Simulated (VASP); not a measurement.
Wanted: the native input for a VASP 6.6.1 run.

- Task: single point
- Functional: PBEsol
- Dispersion: D3(BJ)
- Potentials or basis: VASP PAW PBE potentials, release 64 (Sn_d)
- Cutoff: 520 eV
- k mesh: 20 × 20 × 20
- Occupations: gaussian, width 0.15 eV
- Spin: no spin polarisation
- Dipole correction: no
- Further INCAR settings: ALGO = Fast; EDIFF = 1e-06; NBANDS = 13

The structure of Sn lies in POSCAR:

```
Sn
1.0
   -1.7265390000      1.7755470000      2.5254093600
    1.7265390000     -1.7755470000      2.5254093600
    1.7265390000      1.7755470000     -2.5254093600
Sn
1
Direct
    0.0000000000      0.0000000000      0.0000000000
```

This cell differs from its parent crystal: strain +0.000 along x and y, +0.080 along z.

These files were run (other wordings do the same):

INCAR

```
PREC = Accurate
ENCUT = 520
EDIFF = 1E-6
ISMEAR = 0
SIGMA = 0.15
LREAL = F
LASPH = T
NELM = 60
ALGO = Fast
ISIF = 2
LWAVE = F
LCHARG = F
GGA = PS
IVDW = 12
NBANDS = 13
```

KPOINTS

```
regular mesh
0
Gamma
  20 20 20
```

Potentials or basis: VASP PAW PBE potentials, release 64 (Sn_d).

Launch:

```sh
$ cat potpaw_PBE.64/Sn_d/POTCAR > POTCAR
$ mpirun -np 1 vasp_std > vasp.out
```

Results of the run:

| Property | Result |
| --- | --- |
| Pressure | -7.0 GPa |
| Band gap on the k mesh | zero (bands 7 and 8 overlap by 8.13 eV) |
| Dispersion energy per atom | -0.341 eV |

Caveat: the cell differs from its parent crystal (strain +0.000 along x and y, +0.080 along z); the cell stands under tension; the PAW data sets were made with another functional, which shifts forces and pressure a little; spin-orbit coupling is left out, which moves the levels of the heavy elements.

It took 8.1 min on 1 thread of Intel(R) Xeon(R) Platinum 8488C (Sapphire Rapids), on a shared host, peak memory 0.52 GiB.
